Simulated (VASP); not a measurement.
Crystal: Si7N.

```
CELL_PARAMETERS angstrom
4.27917 0.00000 0.00000
-2.13959 3.70587 0.00000
0.00000 0.00000 8.62505
ATOMIC_POSITIONS crystal
Si 0.33333 0.66667 0.13700
Si 0.66667 0.33333 0.13700
Si 0.66667 0.33333 0.86300
Si 0.33333 0.66667 0.86300
Si 0.00000 0.00000 0.29613
Si 0.00000 0.00000 0.70387
Si 0.00000 0.00000 0.00000
N 0.00000 0.00000 0.50000
```

The cell was generated, and may not be a known phase.

```yaml
Program: VASP 6.6.1
Task: relaxation of cell and atoms
Functional: PBE
Potentials_or_basis: VASP PAW PBE potentials, release 64 (Si, N)
Cutoff: 600 eV
k_mesh: 4 × 4 × 2
Occupations: gaussian, width 0.2 eV
Spin: no spin polarisation
```

At the start: pressure 1.3 GPa; volume 17.10 Å³/atom.

Task: How do energy, volume and symmetry change on relaxing?

Result: Over 10 steps the energy falls by 86.9 meV/atom and the volume is 17.74 Å³/atom (+3.8 %); space group P6/mmm (No. 191, to 0.1 Å) before and after.

Step by step:
| step | energy change (eV) | largest force (eV/Å) | pressure (GPa) | volume (Å³) |
| --- | --- | --- | --- | --- |
| 1 | 0.0000 | 3.5879 | 1.34 | 136.78 |
| 2 | -0.4002 | 2.8107 | 4.58 | 139.60 |
| 3 | -0.5624 | 0.5022 | 2.75 | 138.70 |
| 4 | -0.6615 | 0.3209 | -1.77 | 144.98 |
| 5 | -0.6824 | 0.2051 | -0.64 | 143.07 |
| 6 | -0.6909 | 0.1252 | 0.00 | 142.17 |
| 7 | -0.6910 | 0.1399 | 0.09 | 142.05 |
| 8 | -0.6934 | 0.0953 | -0.02 | 141.99 |
| 9 | -0.6934 | 0.0959 | -0.02 | 141.99 |
| 10 | -0.6953 | 0.0351 | 0.20 | 141.92 |

Final structure:
```
Si N
1.0
     4.30398    0.00000    0.00000
    -2.15199    3.72735    0.00000
     0.00000    0.00000    8.84684
Si N
7 1
Direct
  0.33333 0.66667 0.14094
  0.66667 0.33333 0.14094
  0.66667 0.33333 0.85906
  0.33333 0.66667 0.85906
  0.00000 0.00000 0.31424
  0.00000 0.00000 0.68576
  0.00000 0.00000 0.00000
  0.00000 0.00000 0.50000
```

Caveat: the k points lie up to 0.42 Å⁻¹ apart in the final cell, too coarse for converged energies and pressures of a metal; an odd number of electrons without spin polarisation forces a metal; a magnetic or distorted state may lie lower; the relaxation stopped at a loose force limit of 0.08 eV/Å, so its end isn't a converged minimum.

Run time: the PBE cell relaxation behind this (8 atoms in its input) needed 3.2 min (wall time) on one MPI rank of Intel Xeon 8481C. The command was `mpirun -np 1 vasp_std > vasp.out`. The host was shared, so the time is rough.
